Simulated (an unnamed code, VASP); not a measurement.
# Two plane-wave programs on PtS2

```
S Pt
1.0
     3.49003    0.00000    0.00000
    -1.74501    3.02245    0.00000
     0.00000    0.00000   24.08000
S Pt
2 1
Direct
  0.33333 0.66667 0.58650
  0.00000 0.00000 0.68864
  0.66667 0.33333 0.63759
```

Alike in both runs: task single point; functional LDA; k mesh 12 × 12 × 1; occupations gaussian, width 0.04 eV; no spin polarisation.

|  | VASP | unnamed code |
| --- | --- | --- |
| version | VASP 6.6.1 | unnamed code |
| potentials or method | VASP PAW LDA potentials, release 64 (S, Pt), cutoff 400 eV | scalar-relativistic, plane waves, PAW |
| valence electrons in the cell | 22 | 30 |

```csv
,VASP,unnamed code,unnamed code less VASP
gap on the k mesh at the Fermi level (eV),1.81,1.80,-0.006
least direct gap on the mesh (eV),1.98,1.97,-0.006
rms of the force components (eV/Å),0.024,0.024,+0.0006
```

LDA's correlation is that of Perdew and Zunger in VASP and of Perdew and Wang (1992) in the unnamed code. VASP's potentials hold 22 valence electrons a cell and the unnamed code's 30, so a difference there can come from the potentials and not from the codes. The unnamed code's warnings: xc potential rough in thin density.

Spin-orbit coupling is off throughout.

How long it took:

- unnamed code: 4.3 s of wall time on 2 threads of an Intel Xeon 6975P-C (Granite Rapids), started by `dft run input.yaml --threads 2 --pin off --max-ram 5120MiB --backend cpu --events-out ev --progress --plain --runs-dir out`.

Each time is that of a single run on a host shared with other jobs, which can slow it. A run may also have computed things that aren't shown. The unnamed code was a development build. These times show the scale of the cost.
